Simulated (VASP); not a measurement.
NiSeO, 3 atoms in the cell. The cell holds a slab with vacuum, 3 atoms: a = 2.893 Å, b = 2.893 Å, c = 29.299 Å, α = 90.00°, β = 90.00°, γ = 120.00°. 

```yaml
Program: VASP 6.6.1
Task: single point
Functional: PBE
Potentials_or_basis: VASP PAW PBE potentials, release 64 (Ni, O, Se)
Cutoff: 520 eV
k_mesh: 12 × 12 × 1
Occupations: fermi-dirac, width 0.02 eV
Spin: no spin polarisation
Dipole_correction: yes
Further_INCAR_settings: ALGO = Normal; EDIFF = 1e-06; NBANDS = 18
```

Potentials or basis: VASP PAW PBE potentials, release 64 (Ni, O, Se).

Launch:

```sh
$ cat potpaw_PBE.64/Ni/POTCAR potpaw_PBE.64/O/POTCAR potpaw_PBE.64/Se/POTCAR > POTCAR
$ mpirun -np 1 vasp_std > vasp.out
```

Hardware: 1 thread of Intel(R) Xeon(R) Platinum 8259CL CPU @ 2.50GHz (Skylake/Cascade Lake), on a shared host.

Question: How long does it take, and how much memory?

Answer: Wall time 2.5 min on 1 thread of Intel(R) Xeon(R) Platinum 8259CL CPU @ 2.50GHz (Skylake/Cascade Lake), with other jobs on the host, peak memory 0.39 GiB. Counts: scf iterations 25, k points 19.
